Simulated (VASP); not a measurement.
Here is a VASP 6.6.1 calculation.

Contents of INCAR:

```
SYSTEM = AlO2
  PREC = Accurate
  ENCUT = 520
  EDIFF = 1E-6
  ISMEAR = 0
  SIGMA = 0.1
  LREAL = .False.
  LASPH = .True.
  NELM = 80
  ALGO = Normal
  ISIF = 2
  LWAVE = .False.
  LCHARG = .False.
  GGA = PE
  NBANDS = 14
```

The input KPOINTS:

```
regular mesh
0
Gamma
  6 6 6
  0 0 0
```

POSCAR

```
AlO2
1.0
    1.4583826105      0.8419975917      4.0191330968
   -1.4583826105      0.8419975917      4.0191330968
    0.0000000000     -1.6839951866      4.0191330961
Al O
1 2
Direct
    0.0000000000      0.0000000000      0.0000000000
    0.5909964446      0.5909964446      0.5909964446
    0.4090035554      0.4090035554      0.4090035554
```

Potentials or basis: VASP PAW PBE potentials, release 64 (Al, O).

Launch:

```bash
$ cat potpaw_PBE.64/Al/POTCAR potpaw_PBE.64/O/POTCAR > POTCAR
$ mpirun -np 1 vasp_std > vasp.out
```

Q: What does it give for the largest force?

A: 0.013 eV/Å.

Q: Predict the pressure.

A: 0.1 GPa.

Stress tensor (GPa, compression positive):
```
 0.19  0.00  0.00
 0.00  0.19  0.00
 0.00  0.00 -0.18
```

Caveat: the k points lie up to 0.42 Å⁻¹ apart, too coarse for converged energies and pressures of a metal; an odd number of electrons without spin polarisation forces a metal; a magnetic or distorted state may lie lower.

The PBE single point behind this (3 atoms in its input) took 17 s of wall time on one MPI rank of Intel Xeon Platinum 8259CL (Skylake/Cascade Lake). The host was shared, so the time is rough.
